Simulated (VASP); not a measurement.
# Nb2C (P4/nmm) in VASP: single point with PBE

Aim: the single point of Nb2C with PBE.

All numbers are computed with VASP 6.6.1; they aren't measurements. Logs are shortened: lines on timing, memory, paths and dates and some standing lists are left out, and cuts for length are marked.

## (1) The cell of the first run

It takes space group P4/nmm (No. 129, tetragonal). Conventional cell: a = 5.793 Å, b = 5.793 Å, c = 3.202 Å, α = 90.00°, β = 90.00°, γ = 90.00°. Nb (site symmetry 2/m) has 2 C at 2.05 Å within 2.7 Å. Within 2.7 Å of C (site symmetry 4mm) lie 4 Nb at 2.05 Å.

## (2) Single point, PBE

INCAR reads:

```
  ALGO = Normal
  EDIFF = 1E-6
  ENCUT = 520
  GGA = PE
  ISIF = 2
  ISMEAR = 0
  LASPH = T
  LCHARG = T
  LELF = T
  LREAL = F
  LVHAR = T
  LWAVE = F
  NBANDS = 39
  NELM = 100
  PREC = Accurate
  SIGMA = 0.1
```

KPOINTS reads:

```
k-points
0
Gamma
  4 4 6
```

POSCAR reads:

```
Nb2C
1.0
    5.7925386600      0.0000000000      0.0000000000
    0.0000000000      5.7925386600      0.0000000000
    0.0000000000      0.0000000000      3.2021020000
Nb C
4 2
Direct
    0.2500000000      0.7500000000      0.0000000000
    0.7500000000      0.2500000000      0.0000000000
    0.7500000000      0.7500000000      0.0000000000
    0.2500000000      0.2500000000      0.0000000000
    0.5000000000      0.0000000000      0.9684734100
    0.0000000000      0.5000000000      0.0315265900
```

Potentials or basis: VASP PAW PBE potentials, release 64 (Nb_sv, C).

Launch:

```console
> cat potpaw_PBE.64/Nb_sv/POTCAR potpaw_PBE.64/C/POTCAR > POTCAR
> mpirun -np 1 vasp_std > vasp.out
```

OUTCAR:

```text
EDIFF = 1E-6
   ENCUT = 520
   GGA = PE
   ISIF = 2
   ISMEAR = 0
   LASPH = T
   LREAL = F
   NELM = 100
   PREC = Accurate

 ion  position               nearest neighbor table
   1  0.250  0.750  0.000-   5 2.05   6 2.05   3 2.90   4 2.90   4 2.90   3 2.90
   2  0.750  0.250  0.000-   5 2.05   6 2.05   3 2.90   4 2.90   3 2.90   4 2.90
   3  0.750  0.750  0.000-   5 2.05   6 2.05   1 2.90   2 2.90   2 2.90   1 2.90
   4  0.250  0.250  0.000-   5 2.05   6 2.05   1 2.90   2 2.90   1 2.90   2 2.90
   5  0.500  0.000  0.968-   1 2.05   2 2.05   3 2.05   4 2.05
   6  0.000  0.500  0.032-   1 2.05   2 2.05   3 2.05   4 2.05

  LATTYP: Found a simple tetragonal cell.
 ALAT       =     5.7925386600
 C/A-ratio  =     0.5527976916

  Lattice vectors:

 A1 = (   5.7925386600,   0.0000000000,   0.0000000000)
 A2 = (   0.0000000000,   5.7925386600,   0.0000000000)
 A3 = (   0.0000000000,   0.0000000000,   3.2021020000)

Analysis of symmetry for initial positions (statically):
=====================================================================
 Subroutine PRICEL returns:
 Original cell was already a primitive cell.

 Routine SETGRP: Setting up the symmetry group for a
 simple tetragonal supercell.

 Subroutine GETGRP returns: Found 16 space group operations
 (whereof  8 operations were pure point group operations)
 out of a pool of 16 trial point group operations.

The static configuration has the point symmetry D_2d.
 The point group associated with its full space group is D_4h.

Analysis of symmetry for dynamics (positions and initial velocities):
=====================================================================
 Subroutine PRICEL returns:
 Original cell was already a primitive cell.

 Routine SETGRP: Setting up the symmetry group for a
 simple tetragonal supercell.

 Subroutine GETGRP returns: Found 16 space group operations
 (whereof  8 operations were pure point group operations)
 out of a pool of 16 trial point group operations.

The dynamic configuration has the point symmetry D_2d.
 The point group associated with its full space group is D_4h.

 Subroutine INISYM returns: Found 16 space group operations
 (whereof  8 operations are pure point group operations),
 and found     1 'primitive' translations

----------------------------------------------------------------------------------------

                                     Primitive cell

  volume of cell :     107.4417

  direct lattice vectors                    reciprocal lattice vectors
     5.792538660  0.000000000  0.000000000     0.172635878  0.000000000  0.000000000
     0.000000000  5.792538660  0.000000000     0.000000000  0.172635878  0.000000000
     0.000000000  0.000000000  3.202102000     0.000000000  0.000000000  0.312294861

  length of vectors
     5.792538660  5.792538660  3.202102000     0.172635878  0.172635878  0.312294861

  position of ions in fractional coordinates (direct lattice)
     0.250000000  0.750000000  0.000000000
     0.750000000  0.250000000  0.000000000
     0.750000000  0.750000000  0.000000000
     0.250000000  0.250000000  0.000000000
     0.500000000  0.000000000  0.968473410
     0.000000000  0.500000000  0.031526590

  ion indices of the primitive-cell ions
   primitive index   ion index
                 1           1
                 2           2
                 3           3
                 4           4
                 5           5
                 6           6

----------------------------------------------------------------------------------------

 KPOINTS: k-points

Automatic generation of k-mesh.
 Grid dimensions read from file:
 generate k-points for:    4    4    6

 Generating k-lattice:

  Cartesian coordinates                     Fractional coordinates (reciprocal lattice)
     0.043158970  0.000000000  0.000000000     0.250000000  0.000000000  0.000000000
     0.000000000  0.043158970  0.000000000     0.000000000  0.250000000  0.000000000
     0.000000000  0.000000000  0.052049144     0.000000000  0.000000000  0.166666667

  Length of vectors
     0.043158970  0.043158970  0.052049144

  Shift w.r.t. Gamma in fractional coordinates (k-lattice)
     0.000000000  0.000000000  0.000000000

 Subroutine IBZKPT returns following result:
 ===========================================

 Found     24 irreducible k-points:

 Following reciprocal coordinates:
            Coordinates               Weight
  0.000000  0.000000  0.000000      1.000000
  0.250000  0.000000  0.000000      4.000000
  0.500000  0.000000  0.000000      2.000000
  0.250000  0.250000  0.000000      4.000000
  0.500000  0.250000  0.000000      4.000000
  0.500000  0.500000  0.000000      1.000000
[... 16 lines left out ...]
  0.500000  0.250000  0.500000      4.000000
  0.500000  0.500000  0.500000      1.000000
   k-points           NKPTS =     24   k-points in BZ     NKDIM =     24   number of bands    NBANDS=     39
   number of dos      NEDOS =    301   number of ions     NIONS =      6
   total plane-waves  NPLWV =  55296
   dimension x,y,z NGX =    48 NGY =   48 NGZ =   24
   dimension x,y,z NGXF=    96 NGYF=   96 NGZF=   48
   ions per type =               4   2
   NGX,Y,Z   is equivalent  to a cutoff of  13.78, 13.78, 12.46 a.u.
   NGXF,Y,Z  is equivalent  to a cutoff of  27.55, 27.55, 24.92 a.u.
 SYSTEM =  unknown system
   PREC   = accura    normal or accurate (medium, high low for compatibility)
   ISTART =      0    job   : 0-new  1-cont  2-samecut
   ICHARG =      2    charge: 1-file 2-atom 10-const
   ISPIN  =      1    spin polarized calculation?
   LNONCOLLINEAR =      F non collinear calculations
   LSORBIT =      F    spin-orbit coupling
   LASPH  =      T    aspherical Exc in radial PAW
   ENCUT  =  520.0 eV  38.22 Ry    6.18 a.u.  10.77 10.77  5.95*2*pi/ulx,y,z
   NELM   =    100;   NELMIN=  2; NELMDL= -5     # of ELM steps
   EDIFF  = 0.1E-05   stopping-criterion for ELM
   LREAL  =      F    real-space projection
   EDIFFG = 0.1E-04   stopping-criterion for IOM
   NSW    =      0    number of steps for IOM
   IBRION =     -1    ionic relax: 0-MD 1-quasi-New 2-CG
   NFREE  =      0    steps in history (QN), initial steepest desc. (CG)
   ISIF   =      2    stress and relaxation
   ISYM   =      2    0-nonsym 1-usesym 2-fastsym
   POTIM  = 0.5000    time-step for ionic-motion
   TEBEG  =    0.0;   TEEND  =   0.0 temperature during run
   PSTRESS=    0.0 pullay stress
   NELECT =      60.0000    total number of electrons
   NUPDOWN=      -1.0000    fix difference up-down
   EMIN   =  10.00;   EMAX   =-10.00  energy-range for DOS
   EFERMI =   0.00;   METHOD = LEGACY
   ISMEAR =     0;   SIGMA  =   0.10  broadening in eV -4-tet -1-fermi 0-gaus
   EFERMI_NEDOS =   21; number of points for ismear=-14 and -15
   IALGO  =     38    algorithm
   IMIX   =      4    mixing-type and parameters
     AMIX     =   0.40;   BMIX     =  1.00
     AMIX_MAG =   1.60;   BMIX_MAG =  1.00
  volume/ion in A,a.u.               =      17.91       120.84
  Fermi-wavevector in a.u.,A,eV,Ry     =   1.348138  2.547611 24.728250  1.817475
  Thomas-Fermi vector in A             =   2.475831
   LORBIT       =      0    0 simple, 1 ext, 2 COOP (PROOUT), +10 PAW based schemes
   GGA     = PE    functional components
   LHFCALC =     F    Hartree Fock is set to
   AEXX    =    0.0000 exact exchange contribution
   IVDW    =     0    specifies the selected vdW correction
   LEPSILON=     F    determine dielectric tensor
   LRPA    =     F    only Hartree local field effects (RPA)
 non-spin polarized calculation
 Gauss-broadening in eV      SIGMA  =   0.10
  energy-cutoff  :      520.00
  volume of cell :      107.44
 maximum number of plane-waves:      2944
 NGX is ok and might be reduce to    48
   NGX = 21   NGY = 21   NGZ = 11

 number of electron      59.9999994 magnetization

 Free energy of the ion-electron system (eV)
  ---------------------------------------------------
  ext. energy  EPLUGINS =         0.00000000
  ---------------------------------------------------
  free energy    TOTEN  =       -52.81034104 eV

  energy without entropy =      -52.76308958  energy(sigma->0) =      -52.78671531

 E-fermi :   7.7101     XC(G=0): -11.1245

 val. band max:        7.6804902948   @ k =   0.5000   0.2500   0.0000
 cond. band min:       7.7137028611   @ k =   0.5000   0.5000   0.3333
 fundamental gap:      0.0332125663
 Fermi energy:         7.7101011417

 k-point     1 :       0.0000    0.0000    0.0000
  band No.  band energies     occupation
      1     -47.1347      2.00000
      2     -47.0379      2.00000
      3     -47.0379      2.00000
      4     -46.9429      2.00000
      5     -23.8587      2.00000
      6     -23.5732      2.00000
[... 31 lines left out ...]
     38      11.0055      0.00000
     39      11.0215      0.00000

 k-point     2 :       0.2500    0.0000    0.0000
  band No.  band energies     occupation
      1     -47.1207      2.00000
      2     -47.0522      2.00000
      3     -47.0241      2.00000
      4     -46.9570      2.00000
      5     -23.7846      2.00000
      6     -23.5963      2.00000
[... 31 lines left out ...]
     38      10.8424      0.00000
     39      11.1106      0.00000

 k-point     3 :       0.5000    0.0000    0.0000
  band No.  band energies     occupation
      1     -47.0866      2.00000
      2     -47.0866      2.00000
      3     -46.9907      2.00000
      4     -46.9907      2.00000
      5     -23.6702      2.00000
      6     -23.6702      2.00000
[... 31 lines left out ...]
     38       9.8189      0.00000
     39      11.1681      0.00000

 k-point     4 :       0.2500    0.2500    0.0000
  band No.  band energies     occupation
      1     -47.1067      2.00000
      2     -47.0385      2.00000
      3     -47.0383      2.00000
      4     -46.9710      2.00000
      5     -23.6912      2.00000
      6     -23.4802      2.00000
[... 31 lines left out ...]
     38      10.6056      0.00000
     39      10.6120      0.00000
[... 754 lines left out ...]
     38      11.7881      0.00000
     39      11.9189      0.00000

 k-point    23 :       0.5000    0.2500    0.5000
  band No.  band energies     occupation
      1     -47.0462      2.00000
      2     -47.0462      2.00000
      3     -46.9792      2.00000
      4     -46.9792      2.00000
      5     -23.5102      2.00000
      6     -23.5102      2.00000
[... 31 lines left out ...]
     38      11.2942      0.00000
     39      11.9203      0.00000

 k-point    24 :       0.5000    0.5000    0.5000
  band No.  band energies     occupation
      1     -47.0130      2.00000
      2     -47.0130      2.00000
      3     -47.0127      2.00000
      4     -47.0127      2.00000
      5     -23.2684      2.00000
      6     -23.2684      2.00000
[... 31 lines left out ...]
     38      11.9596      0.00000
     39      12.2463      0.00000

------------------------ aborting loop because EDIFF is reached ----------------------------------------

  FORCE on cell =-STRESS in cart. coord.  units (eV):
  Direction    XX          YY          ZZ          XY          YZ          ZX
  --------------------------------------------------------------------------------------
  -------------------------------------------------------------------------------------
  Total       10.2225068     10.2225068     -9.6784101      0.0000000      0.0000000      0.0000000
  in kB      152.4385979    152.4385979   -144.3249970      0.0000000      0.0000000      0.0000000
  external PRESSURE =      53.5173996 kB  Pullay stress =       0.0000000 kB

 VOLUME and BASIS-vectors are now :
 -----------------------------------------------------------------------------
  energy-cutoff  :      520.00
  volume of cell :      107.44
      direct lattice vectors                 reciprocal lattice vectors
     5.792538660  0.000000000  0.000000000     0.172635878  0.000000000  0.000000000
     0.000000000  5.792538660  0.000000000     0.000000000  0.172635878  0.000000000
     0.000000000  0.000000000  3.202102000     0.000000000  0.000000000  0.312294861

 POSITION                                       TOTAL-FORCE (eV/Angst)
 -----------------------------------------------------------------------------------
      1.44813      4.34440      0.00000         0.000000      0.000000      0.000000
      4.34440      1.44813      0.00000        -0.000000     -0.000000      0.000000
      4.34440      4.34440      0.00000        -0.000000     -0.000000      0.000000
      1.44813      1.44813      0.00000         0.000000     -0.000000      0.000000
      2.89627      0.00000      3.10115         0.000000     -0.000000     -0.180205
      0.00000      2.89627      0.10095         0.000000     -0.000000      0.180205
 -----------------------------------------------------------------------------------
    total drift:                                0.000000     -0.000000     -0.000000

  FREE ENERGIE OF THE ION-ELECTRON SYSTEM (eV)
  ---------------------------------------------------
  free  energy   TOTEN  =       -52.8103410375 eV

  energy  without entropy=      -52.7630895757  energy(sigma->0) =      -52.78671531
```

It took 39 s on 1 thread of Intel Xeon 6975P-C (Granite Rapids), shared host; peak memory 0.26 GiB.

Results:

- Free energy: -52.8103 eV
- Pressure: 5.4 GPa
- Largest force: 0.180 eV/Å
- Band gap on the k mesh: zero (band 30 reaches 8.09 eV, above the bottom of band 31 at 7.38 eV)

Forces in eV/Å, atoms in the order of the input:
```
Nb   0.000  0.000  0.000
Nb   0.000  0.000  0.000
Nb   0.000  0.000  0.000
Nb   0.000  0.000  0.000
C    0.000  0.000 -0.180
C    0.000  0.000  0.180
```

Levels at points of the mesh, in eV from the Fermi level:
| k point | band 28 | band 29 | band 30 | band 31 | band 32 | band 33 |
| --- | --- | --- | --- | --- | --- | --- |
| (0.00, 0.00, 0.00) | -0.32 | -0.23 | -0.04 | -0.04 | 0.40 | 0.60 |
| (0.50, 0.00, 0.00) | -1.19 | -0.88 | -0.88 | 0.00 | 0.00 | 1.27 |
| (0.50, 0.50, 0.00) | -1.12 | -0.81 | -0.81 | -0.17 | -0.17 | 1.51 |
| (0.00, 0.00, 0.50) | 0.25 | 0.25 | 0.29 | 0.29 | 1.94 | 1.94 |
| (0.50, 0.00, 0.50) | -1.04 | -0.20 | -0.20 | 0.71 | 0.71 | 1.95 |
| (0.50, 0.50, 0.50) | -0.43 | -0.25 | -0.25 | 0.11 | 0.11 | 0.36 |
